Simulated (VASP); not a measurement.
# Al4N3 in VASP: notebook

Runs on Al4N3. Level: PBE. Tasks: single point.

All numbers are computed with VASP 6.6.1; they aren't measurements. Logs are shortened: lines on timing, memory, paths and dates and some standing lists are left out, and cuts for length are marked.

## (1) The cell of the first run

The cell holds a sheet with vacuum, 7 atoms: a = 5.023 Å, b = 5.023 Å, c = 19.000 Å, α = 90.00°, β = 90.00°, γ = 90.00°.

## (2) Single point, PBE

Input file INCAR:

```
  PREC = Accurate
  ENCUT = 520
  EDIFF = 1E-6
  ISMEAR = 0
  SIGMA = 0.1
  LREAL = F
  LASPH = T
  NELM = 120
  ALGO = Normal
  ISIF = 2
  LWAVE = F
  LCHARG = T
  LDIPOL = T
  IDIPOL = 3
  DIPOL = 0.5 0.5 0.518
  GGA = PE
  LELF = T
  LVHAR = T
  LVACPOTAV = T
  NBANDS = 22
  GGA_COMPAT = F
  NELMDL = -8
```

Input file KPOINTS:

```
Automatic mesh
0
Gamma
  4 4 1
```

Input file POSCAR:

```
Al4N3
1.0
    3.5515652600     -3.5515652600      0.0000000000
    3.5515652600      3.5515652600      0.0000000000
    0.0000000000      0.0000000000     19.0000000000
Al N
4 3
Direct
    0.7500000000      0.2500000000      0.4680064600
    0.2500000000      0.7500000000      0.4680064600
    0.2500000000      0.2500000000      0.5319935400
    0.7500000000      0.7500000000      0.5319935400
    0.7500000000      0.2500000000      0.3712713800
    0.2500000000      0.2500000000      0.6287286200
    0.7500000000      0.7500000000      0.6287286200
```

Potentials or basis: VASP PAW PBE potentials, release 64 (Al, N).

The run is started by

```bash
$ cat potpaw_PBE.64/Al/POTCAR potpaw_PBE.64/N/POTCAR > POTCAR
$ mpirun -np 1 vasp_std > vasp.out
```

OUTCAR:

```text
PREC = Accurate
   ENCUT = 520
   EDIFF = 1E-6
   ISMEAR = 0
   LREAL = F
   LASPH = T
   NELM = 120
   ISIF = 2
   GGA = PE
   NELMDL = -8

 ion  position               nearest neighbor table
   1  0.750  0.250  0.468-   5 1.84   4 2.79   3 2.79   4 2.79   3 2.79
   2  0.250  0.750  0.468-   3 2.79   4 2.79   3 2.79   4 2.79
   3  0.250  0.250  0.532-   6 1.84   2 2.79   1 2.79   2 2.79   1 2.79
   4  0.750  0.750  0.532-   7 1.84   2 2.79   1 2.79   1 2.79   2 2.79
   5  0.750  0.250  0.371-   1 1.84
   6  0.250  0.250  0.629-   3 1.84
   7  0.750  0.750  0.629-   4 1.84

  LATTYP: Found a simple tetragonal cell.
 ALAT       =     5.0226717583
 C/A-ratio  =     3.7828472403

  Lattice vectors:

 A1 = (   3.5515652600,  -3.5515652600,   0.0000000000)
 A2 = (   3.5515652600,   3.5515652600,   0.0000000000)
 A3 = (   0.0000000000,   0.0000000000,  19.0000000000)

Analysis of symmetry for initial positions (statically):
=====================================================================
 Subroutine PRICEL returns:
 Original cell was already a primitive cell.

 Routine SETGRP: Setting up the symmetry group for a
 simple tetragonal supercell.

 Subroutine GETGRP returns: Found  8 space group operations
 (whereof  2 operations were pure point group operations)
 out of a pool of 16 trial point group operations.

The static configuration has the point symmetry C_1h.
 The point group associated with its full space group is C_4v.

Analysis of symmetry for dynamics (positions and initial velocities):
=====================================================================
 Subroutine PRICEL returns:
 Original cell was already a primitive cell.

 Routine SETGRP: Setting up the symmetry group for a
 simple tetragonal supercell.

 Subroutine GETGRP returns: Found  8 space group operations
 (whereof  2 operations were pure point group operations)
 out of a pool of 16 trial point group operations.

The dynamic configuration has the point symmetry C_1h.
 The point group associated with its full space group is C_4v.

 Subroutine INISYM returns: Found  8 space group operations
 (whereof  2 operations are pure point group operations),
 and found     1 'primitive' translations

----------------------------------------------------------------------------------------

                                     Primitive cell

  volume of cell :     479.3174

  direct lattice vectors                    reciprocal lattice vectors
     3.551565260 -3.551565260  0.000000000     0.140782997 -0.140782997  0.000000000
     3.551565260  3.551565260  0.000000000     0.140782997  0.140782997  0.000000000
     0.000000000  0.000000000 19.000000000     0.000000000  0.000000000  0.052631579

  length of vectors
     5.022671758  5.022671758 19.000000000     0.199097223  0.199097223  0.052631579

  position of ions in fractional coordinates (direct lattice)
     0.750000000  0.250000000  0.468006460
     0.250000000  0.750000000  0.468006460
     0.250000000  0.250000000  0.531993540
     0.750000000  0.750000000  0.531993540
     0.750000000  0.250000000  0.371271380
     0.250000000  0.250000000  0.628728620
     0.750000000  0.750000000  0.628728620

  ion indices of the primitive-cell ions
   primitive index   ion index
                 1           1
                 2           2
                 3           3
                 4           4
                 5           5
                 6           6
                 7           7

----------------------------------------------------------------------------------------

 KPOINTS: Automatic mesh

Automatic generation of k-mesh.
 Grid dimensions read from file:
 generate k-points for:    4    4    1

 Generating k-lattice:

  Cartesian coordinates                     Fractional coordinates (reciprocal lattice)
     0.035195749 -0.035195749  0.000000000     0.250000000  0.000000000  0.000000000
     0.035195749  0.035195749  0.000000000     0.000000000  0.250000000  0.000000000
     0.000000000  0.000000000  0.052631579     0.000000000  0.000000000  1.000000000

  Length of vectors
     0.049774306  0.049774306  0.052631579

  Shift w.r.t. Gamma in fractional coordinates (k-lattice)
     0.000000000  0.000000000  0.000000000

 Subroutine IBZKPT returns following result:
 ===========================================

 Found      6 irreducible k-points:

 Following reciprocal coordinates:
            Coordinates               Weight
  0.000000  0.000000  0.000000      1.000000
  0.250000  0.000000  0.000000      4.000000
  0.500000  0.000000  0.000000      2.000000
  0.250000  0.250000  0.000000      4.000000
  0.500000  0.250000  0.000000      4.000000
  0.500000  0.500000  0.000000      1.000000
   k-points           NKPTS =      6   k-points in BZ     NKDIM =      6   number of bands    NBANDS=     22
   number of dos      NEDOS =    301   number of ions     NIONS =      7
   total plane-waves  NPLWV = 230400
   dimension x,y,z NGX =    40 NGY =   40 NGZ =  144
   dimension x,y,z NGXF=    80 NGYF=   80 NGZF=  288
   ions per type =               4   3
   NGX,Y,Z   is equivalent  to a cutoff of  13.24, 13.24, 12.60 a.u.
   NGXF,Y,Z  is equivalent  to a cutoff of  26.48, 26.48, 25.20 a.u.
 SYSTEM =  unknown system
   PREC   = accura    normal or accurate (medium, high low for compatibility)
   ISTART =      0    job   : 0-new  1-cont  2-samecut
   ICHARG =      2    charge: 1-file 2-atom 10-const
   ISPIN  =      1    spin polarized calculation?
   LNONCOLLINEAR =      F non collinear calculations
   LSORBIT =      F    spin-orbit coupling
   LASPH  =      T    aspherical Exc in radial PAW
   ENCUT  =  520.0 eV  38.22 Ry    6.18 a.u.   9.34  9.34 35.33*2*pi/ulx,y,z
   NELM   =    120;   NELMIN=  2; NELMDL= -8     # of ELM steps
   EDIFF  = 0.1E-05   stopping-criterion for ELM
   LREAL  =      F    real-space projection
   EDIFFG = 0.1E-04   stopping-criterion for IOM
   NSW    =      0    number of steps for IOM
   IBRION =     -1    ionic relax: 0-MD 1-quasi-New 2-CG
   NFREE  =      0    steps in history (QN), initial steepest desc. (CG)
   ISIF   =      2    stress and relaxation
   ISYM   =      2    0-nonsym 1-usesym 2-fastsym
   POTIM  = 0.5000    time-step for ionic-motion
   TEBEG  =    0.0;   TEEND  =   0.0 temperature during run
   PSTRESS=    0.0 pullay stress
   NELECT =      27.0000    total number of electrons
   NUPDOWN=      -1.0000    fix difference up-down
   EMIN   =  10.00;   EMAX   =-10.00  energy-range for DOS
   EFERMI =   0.00;   METHOD = LEGACY
   ISMEAR =     0;   SIGMA  =   0.10  broadening in eV -4-tet -1-fermi 0-gaus
   EFERMI_NEDOS =   21; number of points for ismear=-14 and -15
   IALGO  =     38    algorithm
   IMIX   =      4    mixing-type and parameters
     AMIX     =   0.40;   BMIX     =  1.00
     AMIX_MAG =   1.60;   BMIX_MAG =  1.00
  volume/ion in A,a.u.               =      68.47       462.08
  Fermi-wavevector in a.u.,A,eV,Ry     =   0.627560  1.185916  5.358398  0.393831
  Thomas-Fermi vector in A             =   1.689201
   LORBIT       =      0    0 simple, 1 ext, 2 COOP (PROOUT), +10 PAW based schemes
   GGA     = PE    functional components
   LHFCALC =     F    Hartree Fock is set to
   AEXX    =    0.0000 exact exchange contribution
   IVDW    =     0    specifies the selected vdW correction
   LEPSILON=     F    determine dielectric tensor
   LRPA    =     F    only Hartree local field effects (RPA)
 non-spin polarized calculation
 Gauss-broadening in eV      SIGMA  =   0.10
  energy-cutoff  :      520.00
  volume of cell :      479.32
 maximum number of plane-waves:     12938
 NGX is ok and might be reduce to    40
   NGX = 19   NGY = 19   NGZ = 71

 dipolmoment           0.000000      0.000000     -0.132658 electrons x Angstroem

 number of electron      26.9999997 magnetization

 dipolmoment           0.000000      0.000000      0.186478 electrons x Angstroem

 Free energy of the ion-electron system (eV)
  ---------------------------------------------------
  ext. energy  EPLUGINS =         0.00000000
  ---------------------------------------------------
  free energy    TOTEN  =       -25.32202187 eV

  energy without entropy =      -25.28455546  energy(sigma->0) =      -25.30328867

 E-fermi :  -4.7775     XC(G=0):  -3.1679

 val. band max:       -4.7871916984   @ k =   0.0000   0.0000   0.0000
 cond. band min:      -4.7175923364   @ k =   0.5000   0.2500   0.0000
 fundamental gap:      0.0695993620
 Fermi energy:        -4.7775014818

 k-point     1 :       0.0000    0.0000    0.0000
  band No.  band energies     occupation
      1     -17.1471      2.00000
      2     -16.7762      2.00000
      3     -16.7679      2.00000
      4     -12.0161      2.00000
      5      -7.1073      2.00000
      6      -7.1073      2.00000
[... 14 lines left out ...]
     21      -0.6986      0.00000
     22      -0.1357      0.00000

 k-point     2 :       0.2500    0.0000    0.0000
  band No.  band energies     occupation
      1     -17.0895      2.00000
      2     -16.8271      2.00000
      3     -16.7600      2.00000
      4     -11.7043      2.00000
      5      -9.1180      2.00000
      6      -6.8084      2.00000
[... 14 lines left out ...]
     21      -0.5026      0.00000
     22       0.7296      0.00000

 k-point     3 :       0.5000    0.0000    0.0000
  band No.  band energies     occupation
      1     -16.9565      2.00000
      2     -16.9534      2.00000
      3     -16.7519      2.00000
      4     -10.9156      2.00000
      5     -10.5467      2.00000
      6      -6.4756      2.00000
[... 14 lines left out ...]
     21       0.3084      0.00000
     22       0.3842      0.00000

 k-point     4 :       0.2500    0.2500    0.0000
  band No.  band energies     occupation
      1     -17.0460      2.00000
      2     -16.8598      2.00000
      3     -16.7537      2.00000
      4     -11.3892      2.00000
      5      -8.8773      2.00000
      6      -8.7293      2.00000
[... 14 lines left out ...]
     21      -0.7779      0.00000
     22       0.1878      0.00000

 k-point     5 :       0.5000    0.2500    0.0000
  band No.  band energies     occupation
      1     -16.9485      2.00000
      2     -16.9469      2.00000
      3     -16.7470      2.00000
      4     -10.5871      2.00000
      5     -10.2411      2.00000
      6      -7.9430      2.00000
[... 14 lines left out ...]
     21      -0.0046      0.00000
     22       0.5337      0.00000

 k-point     6 :       0.5000    0.5000    0.0000
  band No.  band energies     occupation
      1     -16.9405      2.00000
      2     -16.9405      2.00000
      3     -16.7420      2.00000
      4      -9.7849      2.00000
      5      -9.3589      2.00000
      6      -9.3589      2.00000
[... 14 lines left out ...]
     21       0.6245      0.00000
     22       0.6246      0.00000

------------------------ aborting loop because EDIFF is reached ----------------------------------------

  FORCE on cell =-STRESS in cart. coord.  units (eV):
  Direction    XX          YY          ZZ          XY          YZ          ZX
  --------------------------------------------------------------------------------------
  -------------------------------------------------------------------------------------
  Total       -3.4770373     -3.4770373     -5.5983922      0.0000000      0.0000000      0.0000000
  in kB      -11.6224247    -11.6224247    -18.7133142      0.0000000      0.0000000      0.0000000
  external PRESSURE =     -13.9860545 kB  Pullay stress =       0.0000000 kB

 VOLUME and BASIS-vectors are now :
 -----------------------------------------------------------------------------
  energy-cutoff  :      520.00
  volume of cell :      479.32
      direct lattice vectors                 reciprocal lattice vectors
     3.551565260 -3.551565260  0.000000000     0.140782997 -0.140782997  0.000000000
     3.551565260  3.551565260  0.000000000     0.140782997  0.140782997  0.000000000
     0.000000000  0.000000000 19.000000000     0.000000000  0.000000000  0.052631579

 POSITION                                       TOTAL-FORCE (eV/Angst)
 -----------------------------------------------------------------------------------
      3.55157     -1.77578      8.89212         0.000000     -0.000000     -1.344101
      3.55157      1.77578      8.89212         0.000000      0.000000     -0.096127
      1.77578      0.00000     10.10788        -0.000000     -0.000000      0.878876
      5.32735      0.00000     10.10788        -0.000000      0.000000      0.878876
      3.55157     -1.77578      7.05416        -0.000000     -0.000000      1.376644
      1.77578      0.00000     11.94584        -0.000000     -0.000000     -0.847084
      5.32735      0.00000     11.94584         0.000000      0.000000     -0.847084
 -----------------------------------------------------------------------------------
    total drift:                                0.000000      0.000000     -0.000118

  FREE ENERGIE OF THE ION-ELECTRON SYSTEM (eV)
  ---------------------------------------------------
  free  energy   TOTEN  =       -25.3220218702 eV

  energy  without entropy=      -25.2845554629  energy(sigma->0) =      -25.30328867

 vacuum level on the upper side and lower side of the slab         3.567         2.229
```

It took 2.5 min on 1 thread of Intel Xeon 6975P-C (Granite Rapids), shared host; peak memory 0.53 GiB.

Results:

```yaml
Free_energy: -25.3220 eV
Largest_force: 1.377 eV/Å
```

Forces in eV/Å, atoms in the order of the input:
```
Al   0.000  0.000 -1.344
Al   0.000  0.000 -0.096
Al   0.000  0.000  0.879
Al   0.000  0.000  0.879
N    0.000  0.000  1.377
N    0.000  0.000 -0.847
N    0.000  0.000 -0.847
```

Levels at points of the mesh, in eV from the Fermi level:
```
           k point  band 10  band 11  band 12  band 13  band 14  band 15  band 16  band 17
(0.00, 0.00, 0.00)    -0.59    -0.59    -0.37    -0.01     0.12     0.12     0.31     0.31
(0.50, 0.00, 0.00)    -1.02    -0.83    -0.56    -0.29    -0.23     0.32     0.32     0.65
(0.50, 0.50, 0.00)    -1.15    -1.12    -0.22    -0.05    -0.05     0.31     0.33     1.48
```

## (3) Single point, PBE

This run uses another cell than the first one, of 53.89 Å³/atom, 0.787 times its volume.

Input file INCAR:

```
ALGO     = Normal         # electronic algorithm
DIPOL    = 0.5 0.5 0.281
EDIFF    = 1E-6           # SCF threshold, eV
ENCUT    = 520            # plane-wave cutoff, eV
GGA      = PE             # functional
GGA_COMPAT= False        
IDIPOL   = 3            
ISIF     = 2              # what is computed and relaxed
ISMEAR   = 0              # smearing method
LASPH    = True           # aspherical terms in the spheres
LCHARG   = False          # write CHGCAR
LDIPOL   = True         
LREAL    = False          # projectors in reciprocal space
LWAVE    = False          # write WAVECAR
NBANDS   = 22             # bands
NELM     = 120            # most SCF steps
NELMDL   = -8           
PREC     = Accurate       # precision mode
SIGMA    = 0.1            # smearing width, eV
```

Input file KPOINTS:

```
k-points
0
Gamma
  6 6 1
```

Input file POSCAR:

```
Al4N3
1.0
    2.3201705771     -2.3201705771      0.0000000000
    2.3201705771      2.3201705771      0.0000000000
    0.0000000000      0.0000000000     35.0371272089
Al N
4 3
Direct
    0.7500000000      0.2500000000      0.2432080948
    0.2500000000      0.7500000000      0.1921077354
    0.2500000000      0.2500000000      0.3092458117
    0.7500000000      0.7500000000      0.3092458117
    0.7500000000      0.2500000000      0.1882467364
    0.2500000000      0.2500000000      0.3628698348
    0.7500000000      0.7500000000      0.3628698348
```

Potentials or basis: VASP PAW PBE potentials, release 64 (Al, N).

The run is started by

```bash
$ cat potpaw_PBE.64/Al/POTCAR potpaw_PBE.64/N/POTCAR > POTCAR
$ mpirun -np 1 vasp_std > vasp.out
```

Wall time 2.6 min (1 thread of Intel Xeon 6975P-C (Granite Rapids), shared host); peak memory 0.4 GiB.

The run converged. Its results:

```
Free energy   : -30.8734 eV
Largest force : 0.019 eV/Å
```

Forces in eV/Å, atoms in the order of the input:
```
Al   0.000  0.000  0.003
Al   0.000  0.000 -0.004
Al   0.000  0.000 -0.019
Al   0.000  0.000 -0.019
N    0.000  0.000  0.003
N    0.000  0.000  0.017
N    0.000  0.000  0.017
```

Levels at points of the mesh, in eV from the Fermi level:
```
           k point  band 10  band 11  band 12  band 13  band 14  band 15  band 16  band 17
(0.00, 0.00, 0.00)    -2.76    -2.55    -0.27    -0.10     1.98     1.98     2.25     2.49
(0.50, 0.00, 0.00)    -2.23    -1.11    -0.97    -0.60    -0.56    -0.18     0.45     2.63
(0.50, 0.50, 0.00)    -3.31    -2.92    -2.56    -1.77    -1.25    -1.25     1.79     1.96
```

(Part 1 of 2 ends here.)
